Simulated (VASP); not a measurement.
Here is a VASP 6.6.1 calculation.

The input INCAR:

```
SYSTEM = CO2
PREC = Accurate
ENCUT = 520
EDIFF = 1E-6
ISMEAR = 0
SIGMA = 0.02
LREAL = .FALSE.
LASPH = .TRUE.
NELM = 80
ALGO = Normal
ISIF = 2
LWAVE = .FALSE.
LCHARG = .FALSE.
GGA = PS
NBANDS = 44
```

Contents of KPOINTS:

```
regular mesh
0
G
  6 6 6
  0 0 0
```

Contents of POSCAR:

```
CO2
1.0
    5.1022201204      0.0000000000      0.0000000000
    0.0000000000      5.1022201204      0.0000000000
    0.0000000000      0.0000000000      5.1022201204
C O
4 8
Direct
    0.0000000000      0.0000000000      0.0000000000
    0.5000000000      0.0000000000      0.5000000000
    0.5000000000      0.5000000000      0.0000000000
    0.0000000000      0.5000000000      0.5000000000
    0.1316374953      0.1316374953      0.1316374953
    0.3683625047      0.8683625047      0.6316374953
    0.6316374953      0.3683625047      0.8683625047
    0.8683625047      0.6316374953      0.3683625047
    0.8683625047      0.8683625047      0.8683625047
    0.6316374953      0.1316374953      0.3683625047
    0.3683625047      0.6316374953      0.1316374953
    0.1316374953      0.3683625047      0.6316374953
```

Potentials or basis: VASP PAW PBE potentials, release 64 (C, O).

The run is started by

```console
$ cat potpaw_PBE.64/C/POTCAR potpaw_PBE.64/O/POTCAR > POTCAR
$ mpirun -np 1 vasp_std > vasp.out
```

Task: Predict the largest force.

Result: 0.719 eV/Å.

Task: Estimate the pressure.

Result: 8.1 GPa.

Task: Estimate the band gap on the k mesh.

Result: 7.08 eV.

Forces in eV/Å, atoms in the order of the input:
```
C    0.000  0.000  0.000
C    0.000  0.000  0.000
C    0.000  0.000  0.000
C    0.000  0.000  0.000
O    0.415  0.415  0.415
O   -0.415 -0.415  0.415
O    0.415 -0.415 -0.415
O   -0.415  0.415 -0.415
O   -0.415 -0.415 -0.415
O    0.415  0.415 -0.415
O   -0.415  0.415  0.415
O    0.415 -0.415  0.415
```

Caveat: the cell stands under pressure; this functional lacks dispersion, which holds the molecules together, so the pressure and a relaxed volume are unreliable; the PAW data sets were made with another functional, which shifts forces and pressure a little. Expect the measured gap to be larger: semilocal functionals such as PBEsol lack the derivative discontinuity.

Timing: the PBEsol single point behind this (12 atoms in its input) took 3.5 min on one MPI rank of virtual AMD Turin. The host was shared, so the time is rough.
